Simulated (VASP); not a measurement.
# TiSn5 (P6/mmm) in VASP: further runs, part 2 of 2

VASP 6.6.1. The steps go on from the part before.

**3. Single point, PBE**

This run uses another cell than the first one, of 28.74 Å³/atom.

Contents of INCAR:

```
SYSTEM = TiSn5
ALGO     = Fast           ! electronic algorithm
EDIFF    = 1E-6           ! SCF threshold, eV
ENCUT    = 520            ! plane-wave cutoff, eV
GGA      = PE             ! functional
ISIF     = 2              ! what is computed and relaxed
ISMEAR   = 0              ! smearing method
LASPH    = .TRUE.         ! aspherical terms in the spheres
LCHARG   = .TRUE.         ! write CHGCAR
LELF     = .TRUE.         ! ELF
LREAL    = .FALSE.        ! projectors in reciprocal space
LVHAR    = .TRUE.       
LWAVE    = .FALSE.        ! write WAVECAR
NBANDS   = 50             ! bands
NELM     = 60             ! most SCF steps
PREC     = Accurate       ! precision mode
SIGMA    = 0.1            ! smearing width, eV
```

Contents of KPOINTS:

```
k-points
0
G
  3 3 4
  0 0 0
```

Contents of POSCAR:

```
TiSn5
1.0
    6.0458466460      0.0000000000      0.0000000000
   -3.0229233230      5.2358567829      0.0000000000
    0.0000000000      0.0000000000      5.4475970044
Ti Sn
1 5
Direct
    0.0000000000      0.0000000000      0.0000000000
    0.3333333333      0.6666666667      0.0000000000
    0.6666666667      0.3333333333      0.0000000000
    0.5000000000      0.0000000000      0.5000000000
    0.5000000000      0.5000000000      0.5000000000
    0.0000000000      0.5000000000      0.5000000000
```

Potentials or basis: VASP PAW PBE potentials, release 64 (Ti_sv, Sn_d).

Started as:

```
$ cat potpaw_PBE.64/Ti_sv/POTCAR potpaw_PBE.64/Sn_d/POTCAR > POTCAR
$ mpirun -np 1 vasp_std > vasp.out
```

OUTCAR:

```text
SYSTEM = TiSn5
   EDIFF = 1E-6
   ENCUT = 520
   GGA = PE
   ISIF = 2
   ISMEAR = 0
   LASPH = .TRUE.
   LREAL = .FALSE.
   NELM = 60
   PREC = Accurate

 ion  position               nearest neighbor table
   1  0.000  0.000  0.000-
   2  0.333  0.667  0.000-   6 3.23   6 3.23   4 3.23   4 3.23   5 3.23   5 3.23   3 3.49   3 3.49
                             3 3.49
   3  0.667  0.333  0.000-   6 3.23   6 3.23   4 3.23   4 3.23   5 3.23   5 3.23   2 3.49   2 3.49
                             2 3.49
   4  0.500  0.000  0.500-   5 3.02   6 3.02   5 3.02   6 3.02   2 3.23   3 3.23   2 3.23   3 3.23

   5  0.500  0.500  0.500-   6 3.02   6 3.02   4 3.02   4 3.02   2 3.23   3 3.23   2 3.23   3 3.23

   6  0.000  0.500  0.500-   5 3.02   5 3.02   4 3.02   4 3.02   2 3.23   3 3.23   2 3.23   3 3.23

  LATTYP: Found a hexagonal cell.
 ALAT       =     6.0458466460
 C/A-ratio  =     0.9010478306

  Lattice vectors:

 A1 = (   6.0458466460,   0.0000000000,   0.0000000000)
 A2 = (  -3.0229233230,   5.2358567829,   0.0000000000)
 A3 = (   0.0000000000,   0.0000000000,   5.4475970044)

Analysis of symmetry for initial positions (statically):
=====================================================================
 Subroutine PRICEL returns:
 Original cell was already a primitive cell.

 Routine SETGRP: Setting up the symmetry group for a
 hexagonal supercell.

 Subroutine GETGRP returns: Found 24 space group operations
 (whereof 24 operations were pure point group operations)
 out of a pool of 24 trial point group operations.

The static configuration has the point symmetry D_6h.

Analysis of symmetry for dynamics (positions and initial velocities):
=====================================================================
 Subroutine PRICEL returns:
 Original cell was already a primitive cell.

 Routine SETGRP: Setting up the symmetry group for a
 hexagonal supercell.

 Subroutine GETGRP returns: Found 24 space group operations
 (whereof 24 operations were pure point group operations)
 out of a pool of 24 trial point group operations.

The dynamic configuration has the point symmetry D_6h.

 Subroutine INISYM returns: Found 24 space group operations
 (whereof 24 operations are pure point group operations),
 and found     1 'primitive' translations

----------------------------------------------------------------------------------------

                                     Primitive cell

  volume of cell :     172.4447

  direct lattice vectors                    reciprocal lattice vectors
     6.045846646  0.000000000  0.000000000     0.165402806  0.095495355  0.000000000
    -3.022923323  5.235856783  0.000000000     0.000000000  0.190990709  0.000000000
     0.000000000  0.000000000  5.447597004     0.000000000  0.000000000  0.183567176

  length of vectors
     6.045846646  6.045846646  5.447597004     0.190990709  0.190990709  0.183567176

  position of ions in fractional coordinates (direct lattice)
     0.000000000  0.000000000  0.000000000
     0.333333333  0.666666667  0.000000000
     0.666666667  0.333333333  0.000000000
     0.500000000  0.000000000  0.500000000
     0.500000000  0.500000000  0.500000000
[... 39 lines left out ...]
  0.000000  0.000000  0.000000      1.000000
  0.333333 -0.000000  0.000000      6.000000
  0.333333  0.333333  0.000000      2.000000
  0.000000  0.000000  0.250000      2.000000
  0.333333 -0.000000  0.250000     12.000000
  0.333333  0.333333  0.250000      4.000000
  0.000000  0.000000  0.500000      1.000000
  0.333333 -0.000000  0.500000      6.000000
  0.333333  0.333333  0.500000      2.000000
   k-points           NKPTS =      9   k-points in BZ     NKDIM =      9   number of bands    NBANDS=     50
   number of dos      NEDOS =    301   number of ions     NIONS =      6
   total plane-waves  NPLWV =  96768
   dimension x,y,z NGX =    48 NGY =   48 NGZ =   42
   dimension x,y,z NGXF=    96 NGYF=   96 NGZF=   84
   ions per type =               1   5
   NGX,Y,Z   is equivalent  to a cutoff of  13.20, 13.20, 12.82 a.u.
   NGXF,Y,Z  is equivalent  to a cutoff of  26.40, 26.40, 25.63 a.u.
 SYSTEM =  TiSn5
   PREC   = accura    normal or accurate (medium, high low for compatibility)
   ISTART =      0    job   : 0-new  1-cont  2-samecut
   ICHARG =      2    charge: 1-file 2-atom 10-const
   ISPIN  =      1    spin polarized calculation?
   LNONCOLLINEAR =      F non collinear calculations
   LSORBIT =      F    spin-orbit coupling
   LASPH  =      T    aspherical Exc in radial PAW
   ENCUT  =  520.0 eV  38.22 Ry    6.18 a.u.  11.24 11.24 10.13*2*pi/ulx,y,z
   NELM   =     60;   NELMIN=  2; NELMDL= -5     # of ELM steps
   EDIFF  = 0.1E-05   stopping-criterion for ELM
   LREAL  =      F    real-space projection
   EDIFFG = 0.1E-04   stopping-criterion for IOM
   NSW    =      0    number of steps for IOM
   IBRION =     -1    ionic relax: 0-MD 1-quasi-New 2-CG
   NFREE  =      0    steps in history (QN), initial steepest desc. (CG)
   ISIF   =      2    stress and relaxation
   ISYM   =      2    0-nonsym 1-usesym 2-fastsym
   POTIM  = 0.5000    time-step for ionic-motion
   TEBEG  =    0.0;   TEEND  =   0.0 temperature during run
   PSTRESS=    0.0 pullay stress
   NELECT =      82.0000    total number of electrons
   NUPDOWN=      -1.0000    fix difference up-down
   EMIN   =  10.00;   EMAX   =-10.00  energy-range for DOS
   EFERMI =   0.00;   METHOD = LEGACY
   ISMEAR =     0;   SIGMA  =   0.10  broadening in eV -4-tet -1-fermi 0-gaus
   EFERMI_NEDOS =   21; number of points for ismear=-14 and -15
   IALGO  =     68    algorithm
   IMIX   =      4    mixing-type and parameters
     AMIX     =   0.40;   BMIX     =  1.00
     AMIX_MAG =   1.60;   BMIX_MAG =  1.00
  volume/ion in A,a.u.               =      28.74       193.95
  Fermi-wavevector in a.u.,A,eV,Ry     =   1.277800  2.414692 22.215218  1.632772
  Thomas-Fermi vector in A             =   2.410379
   LORBIT       =      0    0 simple, 1 ext, 2 COOP (PROOUT), +10 PAW based schemes
   GGA     = PE    functional components
   LHFCALC =     F    Hartree Fock is set to
   AEXX    =    0.0000 exact exchange contribution
   IVDW    =     0    specifies the selected vdW correction
   LEPSILON=     F    determine dielectric tensor
   LRPA    =     F    only Hartree local field effects (RPA)
 non-spin polarized calculation
 RMM-DIIS sequential band-by-band and
 Gauss-broadening in eV      SIGMA  =   0.10
  energy-cutoff  :      520.00
  volume of cell :      172.44
 maximum number of plane-waves:      4670
 NGX is ok and might be reduce to    48

 number of electron      81.9999989 magnetization

 Free energy of the ion-electron system (eV)
  ---------------------------------------------------
  ext. energy  EPLUGINS =         0.00000000
  ---------------------------------------------------
  free energy    TOTEN  =       -24.19561020 eV

  energy without entropy =      -24.13837046  energy(sigma->0) =      -24.16699033

 E-fermi :   6.9062     XC(G=0):  -9.8662

 val. band max:        6.9019370231   @ k =   0.3333  -0.0000   0.2500
 cond. band min:       6.9597789388   @ k =   0.0000   0.0000   0.5000
 fundamental gap:      0.0578419157
 Fermi energy:         6.9062047130

 k-point     1 :       0.0000    0.0000    0.0000
  band No.  band energies     occupation
      1     -51.0180      2.00000
      2     -27.3748      2.00000
      3     -27.2112      2.00000
      4     -27.2112      2.00000
      5     -14.7463      2.00000
      6     -14.6622      2.00000
[... 466 lines left out ...]
     49       9.8177      0.00000
     50      10.4981      0.00000

------------------------ aborting loop because EDIFF is reached ----------------------------------------

  FORCE on cell =-STRESS in cart. coord.  units (eV):
  Direction    XX          YY          ZZ          XY          YZ          ZX
  --------------------------------------------------------------------------------------
  -------------------------------------------------------------------------------------
  Total       -0.0677843     -0.0677843      0.0713664      0.0000000     -0.0000000      0.0000000
  in kB       -0.6297817     -0.6297817      0.6630625      0.0000000     -0.0000000      0.0000000
  external PRESSURE =      -0.1988336 kB  Pullay stress =       0.0000000 kB

 VOLUME and BASIS-vectors are now :
 -----------------------------------------------------------------------------
  energy-cutoff  :      520.00
  volume of cell :      172.44
      direct lattice vectors                 reciprocal lattice vectors
     6.045846646  0.000000000  0.000000000     0.165402806  0.095495355  0.000000000
    -3.022923323  5.235856783  0.000000000     0.000000000  0.190990709  0.000000000
     0.000000000  0.000000000  5.447597004     0.000000000  0.000000000  0.183567176

 POSITION                                       TOTAL-FORCE (eV/Angst)
 -----------------------------------------------------------------------------------
      0.00000      0.00000      0.00000         0.000000      0.000000      0.000000
     -0.00000      3.49057      0.00000        -0.000000     -0.000000      0.000000
      3.02292      1.74529      0.00000        -0.000000      0.000000     -0.000000
      3.02292      0.00000      2.72380         0.000000      0.000000      0.000000
      1.51146      2.61793      2.72380         0.000000      0.000000      0.000000
     -1.51146      2.61793      2.72380         0.000000      0.000000      0.000000
 -----------------------------------------------------------------------------------
    total drift:                               -0.000000      0.000000     -0.000000

  FREE ENERGIE OF THE ION-ELECTRON SYSTEM (eV)
  ---------------------------------------------------
  free  energy   TOTEN  =       -24.1956102013 eV

  energy  without entropy=      -24.1383704617  energy(sigma->0) =      -24.16699033
```

Wall time 11 min (1 thread of Intel Xeon 8259CL, shared host); peak memory 0.34 GiB.

Results:

```yaml
Free_energy: -24.1956 eV
Pressure: 0.0 GPa
Band_gap_on_the_k_mesh: zero (bands 41 and 42 overlap by 0.48 eV)
```

Stress tensor (GPa, compression positive):
```
-0.06  0.00  0.00
 0.00 -0.06  0.00
 0.00  0.00  0.07
```

Levels at points of the mesh, in eV from the Fermi level:
```csv
k point,band 38,band 39,band 40,band 41,band 42,band 43,band 44,band 45
"(0.00, 0.00, 0.00)",-2.13,-0.77,-0.77,-0.22,0.10,0.10,0.22,0.84
"(0.00, 0.00, 0.50)",-2.18,-2.18,-0.05,-0.05,0.05,0.71,0.71,0.94
```

Caveat: the k points lie up to 0.40 Å⁻¹ apart; spin-orbit coupling is left out, which moves the levels of the heavy elements.

The gap in the log of VASP goes by the Fermi energy; the results here count the filled bands.